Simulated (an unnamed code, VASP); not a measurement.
One calculation of HfIn4SiO6, two programs

```
Hf In Si O
1.0
     2.71585   -4.70357    0.00833
     2.71585    4.70357    0.00833
    -1.87915    0.00000    7.40127
Hf In Si O
1 4 1 6
Direct
  0.78835 0.21165 0.00000
  0.62175 0.37825 0.50000
  0.45502 0.54498 0.00000
  0.28407 0.71593 0.50000
  0.95814 0.04186 0.50000
  0.12168 0.87832 0.00000
  0.06219 0.11415 0.86666
  0.88585 0.93781 0.13334
  0.79490 0.53784 0.86663
  0.46216 0.20510 0.13337
  0.15352 0.62879 0.13333
  0.37121 0.84648 0.86667
```

Alike in both runs: task relaxation of cell and atoms; functional PBEsol; k mesh 4 × 4 × 2; occupations fermi-dirac, width 0.05 eV; no spin polarisation.

|  | VASP | unnamed code |
| --- | --- | --- |
| version | VASP 6.6.1 | unnamed code |
| potentials or method | VASP PAW PBE potentials, release 64 (Hf_pv, In_d, Si, O), cutoff 600 eV | all-electron PAW datasets made for the crystal |

|  | VASP | unnamed code | unnamed code less VASP |
| --- | --- | --- | --- |
| gap on the k mesh at the Fermi level, each at its own relaxed structure (eV) | none | none | - |
| relaxed volume (Å³/atom) | 14.92 | 14.97 | +0.051 |
| relaxed length of the cell vector where the two differ most in proportion (Å) | 5.358 | 5.362 | +0.0045 |

VASP's potentials were made for PBE, not for PBEsol. A gap of «none» marks a metal or a gap that the smearing closes. The unnamed code ran all-electron here, and VASP with PAW potentials.

The k mesh is coarse, so the values compare programs but aren't converged. Neither program's run includes spin-orbit coupling. Noted on the unnamed code's run: the k mesh is thin for a metal, which can move the energy by tens of meV per atom.

How long it took:

- unnamed code: 121 s of wall time on 8 threads of an Intel Xeon Platinum 8488C (Sapphire Rapids), started by `dft run input.yaml --threads 8 --pin off --max-ram 24576MiB --backend cpu --events-out ev --progress --plain --runs-dir out`.

Each run was timed once on a shared host, so it is rough. The unnamed code's time covers its whole relaxation, of 7 steps. The unnamed code was a development build. These times show the scale of the cost.
